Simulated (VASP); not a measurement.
Set up this calculation in VASP 6.6.1, as the native input.

| Quantity | Value |
| --- | --- |
| Task | single point |
| Functional | r2SCAN |
| Potentials or basis | VASP PAW PBE potentials, release 64 (B, N) |
| Cutoff | 660 eV |
| k mesh | 9 × 9 × 4 |
| Occupations | methfessel-paxton, width 0.5 eV |
| Spin | no spin polarisation |
| Dipole correction | no |
| Further INCAR settings | ALGO = Normal; EDIFF = 1e-06; NBANDS = 16 |

Crystal: BN.

```
CELL_PARAMETERS angstrom
2.49134 0.00000 0.00000
-1.24567 2.15756 0.00000
0.00000 0.00000 4.00106
ATOMIC_POSITIONS crystal
B 0.00000 0.00000 0.00000
B 0.00000 0.00000 0.50000
N 0.33333 0.66667 0.25000
N 0.66667 0.33333 0.75000
```

One way to write it, as run:

POSCAR

```
BN
1.0
    2.4913353474      0.0000000000      0.0000000000
   -1.2456676737      2.1575597002      0.0000000000
    0.0000000000      0.0000000000      4.0010591824
B N
2 2
Direct
    0.0000000000      0.0000000000      0.0000000000
    0.0000000000      0.0000000000      0.5000000000
    0.3333333333      0.6666666667      0.2500000000
    0.6666666667      0.3333333333      0.7500000000
```

INCAR.step1

```
SYSTEM = BN
PREC = Accurate ; ENCUT = 660
ISMEAR = 1 ; SIGMA = 0.5
LREAL = .FALSE. ; LASPH = .TRUE.
NELM = 120 ; NBANDS = 16
GGA = PE ; ALGO = Normal
EDIFF = 1E-5 ; LWAVE = .TRUE.
LCHARG = .FALSE. ; GGA_COMPAT = .FALSE.
```

INCAR.step2

```
SYSTEM = BN
PREC = Accurate ; ENCUT = 660
EDIFF = 1E-6 ; ISMEAR = 1
SIGMA = 0.5 ; LREAL = .FALSE.
LASPH = .TRUE. ; NELM = 120
ALGO = Normal ; ISIF = 2
LWAVE = .FALSE. ; LCHARG = .FALSE.
METAGGA = R2SCAN ; LMIXTAU = .TRUE.
NBANDS = 16 ; ISTART = 1
GGA_COMPAT = .FALSE.
```

KPOINTS

```
Automatic mesh
0
G
  9 9 4
  0 0 0
```

Potentials or basis: VASP PAW PBE potentials, release 64 (B, N).

Command:

```bash
$ cat potpaw_PBE.64/B/POTCAR potpaw_PBE.64/N/POTCAR > POTCAR
$ cp INCAR.step1 INCAR
$ mpirun -np 1 vasp_std > vasp.out
$ cp INCAR.step2 INCAR
$ mpirun -np 1 vasp_std > vasp.out
```

Results of the run:

```yaml
Pressure: 0.4 GPa
Band_gap_on_the_k_mesh: 1.85 eV (least direct gap 5.88 eV)
```

Caveat: the PAW data sets were made with another functional, which shifts forces and pressure a little.

It took 45 s on 1 thread of Intel Xeon 8481C, with other jobs on the host, peak memory 0.16 GiB.
